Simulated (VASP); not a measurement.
Here is a VASP 6.6.1 calculation.

The input INCAR:

```
SYSTEM = Ag
PREC = Accurate ; ENCUT = 500
EDIFF = 1E-6 ; ISMEAR = 0
SIGMA = 0.15 ; LREAL = .False.
LASPH = .True. ; NELM = 120
ALGO = Normal ; ISIF = 2
LWAVE = .False. ; LCHARG = .False.
GGA = PE ; NBANDS = 18
GGA_COMPAT = .False.
```

Contents of KPOINTS:

```
regular mesh
0
Gamma
  12 12 14
  0 0 0
```

The input POSCAR:

```
Ag
1.0
    0.0000000000     -2.0735956994     -2.0735956994
   -2.0735956994      0.0000000000     -2.0735956994
    2.0735956994      2.0735956994     -4.1471913988
Ag
2
Direct
    0.5003336275      0.4994264952      0.5000550338
   -0.0003336275      0.0005735048     -0.0000550338
```

Potentials or basis: VASP PAW PBE potentials, release 64 (Ag).

Launch:

```sh
$ cat potpaw_PBE.64/Ag/POTCAR > POTCAR
$ mpirun -np 1 vasp_std > vasp.out
```

(1) Estimate the band gap on the k mesh.

(2) Predict the largest force.

(3) Estimate the pressure.

Answers

(1) zero (bands 11 and 12 overlap by 6.79 eV).

(2) 0.004 eV/Å.

(3) 0.0 GPa.

The PBE single point behind this (2 atoms in its input) took 7 min of wall time on one MPI rank of virtual AMD Turin. The host was shared, so the time is rough.
